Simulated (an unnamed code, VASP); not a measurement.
One calculation of SiP2O7, two programs

File POSCAR:

```
SiP2O7
1.0
    4.7158000000      0.0000000000      0.0000000000
   -2.3579000000      4.0840025992      0.0000000000
    0.0000000000      0.0000000000     11.9170000000
Si P O
2 4 14
Direct
    0.0000000000      0.0000000000      0.0104003550
    0.0000000000      0.0000000000      0.5104003550
    0.6666666667      0.3333333333      0.3911776147
    0.3333333333      0.6666666667      0.8911776147
    0.6666666667      0.3333333333      0.1296230689
    0.3333333333      0.6666666667      0.6296230689
    0.9450061359      0.2734544416      0.0971667179
    0.6715516943      0.9450061359      0.5971667179
    0.7265455584      0.6715516943      0.0971667179
    0.0549938641      0.7265455584      0.5971667179
    0.3284483057      0.0549938641      0.0971667179
    0.2734544416      0.3284483057      0.5971667179
    0.6666666667      0.3333333333      0.2604010413
    0.3333333333      0.6666666667      0.7604010413
    0.9450166568      0.2734630367      0.4236325888
    0.6715536201      0.9450166568      0.9236325888
    0.7265369633      0.6715536201      0.4236325888
    0.0549833432      0.7265369633      0.9236325888
    0.3284463799      0.0549833432      0.4236325888
    0.2734630367      0.3284463799      0.9236325888
```

File INCAR.step1:

```
SYSTEM = SiP2O7
ALGO = Normal
EDIFF = 1E-4
ENCUT = 520
GGA = PE
ISMEAR = -1
LASPH = .TRUE.
LCHARG = .FALSE.
LREAL = Auto
LWAVE = .TRUE.
NBANDS = 72
NELM = 100
PREC = Accurate
SIGMA = 0.02
```

File INCAR.step2:

```
SYSTEM = SiP2O7
ALGO = Normal
EDIFF = 1E-8
ENCUT = 520
ISIF = 2
ISMEAR = -1
ISTART = 1
LASPH = .TRUE.
LCHARG = .FALSE.
LEFG = .TRUE.
LMIXTAU = .TRUE.
LREAL = Auto
LWAVE = .FALSE.
METAGGA = R2SCAN
NBANDS = 72
NELM = 100
PREC = Accurate
SIGMA = 0.02
```

KPOINTS

```
k-points
0
G
  6 6 2
  0 0 0
```

Input for the unnamed code:

```yaml
crystal:
  lattice:
    - [4.7158, 0.0, 0.0]
    - [-2.3579, 4.0840025992, 0.0]
    - [0.0, 0.0, 11.917]
  atoms:
    - { symbol: Si, position: [0.0, 0.0, 0.010400355] }
    - { symbol: Si, position: [0.0, 0.0, 0.510400355] }
    - { symbol: P, position: [0.6666666667, 0.3333333333, 0.3911776147] }
    - { symbol: P, position: [0.3333333333, 0.6666666667, 0.8911776147] }
    - { symbol: P, position: [0.6666666667, 0.3333333333, 0.1296230689] }
    - { symbol: P, position: [0.3333333333, 0.6666666667, 0.6296230689] }
    - { symbol: O, position: [0.9450061359, 0.2734544416, 0.0971667179] }
    - { symbol: O, position: [0.6715516943, 0.9450061359, 0.5971667179] }
    - { symbol: O, position: [0.7265455584, 0.6715516943, 0.0971667179] }
    - { symbol: O, position: [0.0549938641, 0.7265455584, 0.5971667179] }
    - { symbol: O, position: [0.3284483057, 0.0549938641, 0.0971667179] }
    - { symbol: O, position: [0.2734544416, 0.3284483057, 0.5971667179] }
    - { symbol: O, position: [0.6666666667, 0.3333333333, 0.2604010413] }
    - { symbol: O, position: [0.3333333333, 0.6666666667, 0.7604010413] }
    - { symbol: O, position: [0.9450166568, 0.2734630367, 0.4236325888] }
    - { symbol: O, position: [0.6715536201, 0.9450166568, 0.9236325888] }
    - { symbol: O, position: [0.7265369633, 0.6715536201, 0.4236325888] }
    - { symbol: O, position: [0.0549833432, 0.7265369633, 0.9236325888] }
    - { symbol: O, position: [0.3284463799, 0.0549833432, 0.4236325888] }
    - { symbol: O, position: [0.2734630367, 0.3284463799, 0.9236325888] }
kpoints:
  mp_grid: { grid: [6, 6, 2] }
scf:
  occupations: { method: fermi_dirac, width: 0.02 }
hamiltonian:
  xc: r2scan
  pseudopotentials: { kind: paw }
output:
  forces: true
  stress: true
  populations: true
  efg: { quadrupole_moments_barn: { O: -0.02558 }, contact_densities: true }
```

Alike in both runs: task electric field gradients; functional r2SCAN; k mesh 6 × 6 × 2; occupations fermi-dirac, width 0.02 eV; no spin polarisation.

|  | VASP | unnamed code |
| --- | --- | --- |
| version | VASP 6.6.1 | unnamed code |
| potentials or method | VASP PAW PBE potentials, release 64 (Si, P, O) | plane-wave PAW, scalar-relativistic |
| plane-wave cutoff (eV) | 520 | 500 |
| valence electrons in the cell | 112 | 112 |

```tsv
	VASP	unnamed code	unnamed code less VASP
gap on the k mesh at the Fermi level (eV)	6.97	7.00	+0.028
pressure (GPa)	-2.8	-1.6	+1.19
traceless stress, the component that is largest in VASP (GPa)	3.49	3.63	+0.144
rms of the force components (eV/Å)	0.284	0.209	-0.0751
size of Vzz on the site where it differs most (V/Å²)	155.6	161.6	+6.03
```

VASP's potentials were made for PBE, not for r2SCAN. Atom by atom the forces differ by 0.082 eV/Å (rms over components). The unnamed code's warnings: structure snapped to symmetry.

Time and hardware:

|  | unnamed code | VASP |
| --- | --- | --- |
| wall time | 39 s | not given |
| run on | 1 thread | 1 core |
| processor | Intel Xeon Platinum 8375C (Ice Lake) | Intel Xeon Platinum 8124M (Skylake/Cascade Lake) |
| launch command | `dft run input.yaml --threads 1 --pin off --max-ram 2560MiB --backend cpu --events-out ev --progress --plain --runs-dir out` | `mpirun -np 1 vasp_std > vasp.out` |

Each time is that of a single run on a shared host, so it is rough. A run may also have computed things that aren't shown. The unnamed code was a development build. These times show the scale of the cost.
